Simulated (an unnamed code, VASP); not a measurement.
## HBr in VASP and in the unnamed code

The input INCAR:

```
ALGO = Normal
EDIFF = 1E-6
ENCUT = 520
GGA = PS
ISIF = 2
ISMEAR = 0
LASPH = T
LCHARG = T
LELF = T
LREAL = F
LVHAR = T
LWAVE = F
NBANDS = 16
NELM = 60
PREC = Accurate
SIGMA = 0.02
```

KPOINTS

```
k-points
0
Gamma
  6 6 8
```

POSCAR

```
HBr
1.0
    5.2008467546      0.0000000000      0.0000000000
    0.0000000000      5.2008467546      0.0000000000
    0.0000000000      0.0000000000      3.3448957916
H Br
2 2
Direct
    0.0000000000      0.0000000000      0.0000000000
    0.5000000000      0.5000000000      0.5000000000
    0.0000000000      0.0000000000      0.5000000000
    0.5000000000      0.5000000000      0.0000000000
```

Input for the unnamed code:

```yaml
crystal:
  lattice:
    - [5.2008467546, 0.0, 0.0]
    - [0.0, 5.2008467546, 0.0]
    - [0.0, 0.0, 3.3448957916]
  atoms:
    - { symbol: H, position: [0.0, 0.0, 0.0] }
    - { symbol: H, position: [0.5, 0.5, 0.5] }
    - { symbol: Br, position: [0.0, 0.0, 0.5] }
    - { symbol: Br, position: [0.5, 0.5, 0.0] }
basis:
  ecutwfc: 420
kpoints:
  mp_grid: { grid: [6, 6, 8] }
  band_path: { path: [VBM, CBM], npoints: 2 }
hamiltonian:
  xc: pbesol
scf:
  occupations: { method: gaussian, width: 0.02 }
output:
  forces: true
  stress: true
  eigenvalues: true
checkpoint:
  read: start.run
  write: ck
  compress: false
  write_wavefunctions: false
  write_every: 100000
```

Alike in both runs: task single point; functional PBEsol; k mesh 6 × 6 × 8; occupations gaussian, width 0.02 eV; no spin polarisation.

|  | VASP | unnamed code |
| --- | --- | --- |
| version | VASP 6.6.1 | unnamed code |
| potentials or method | VASP PAW PBE potentials, release 64 (H, Br) | scalar-relativistic, plane waves, PAW |
| plane-wave cutoff (eV) | 520 | 420 |
| valence electrons in the cell | 16 | 16 |

```tsv
	VASP	unnamed code	unnamed code less VASP
gap on the k mesh at the Fermi level (eV)	1.21	1.21	+0.002
least direct gap on the mesh (eV)	1.48	1.48	+0.001
pressure (GPa)	0.2	0.2	+0.01
traceless stress, the component that is largest in VASP (GPa)	-0.14	-0.18	-0.044
```

VASP's potentials were made for PBE, not for PBEsol.

How long it took:

- unnamed code: 3.7 s of wall time on 1 thread of an Intel Xeon 6975P-C (Granite Rapids), started by `dft run input.yaml --threads 1 --pin off --max-ram 2560MiB --backend cpu --events-out ev --progress --plain --runs-dir out`.

Each time is that of a single run on a shared host, so it is rough. A time includes anything else that the run computed. The unnamed code was a development build. These times show the scale of the cost.
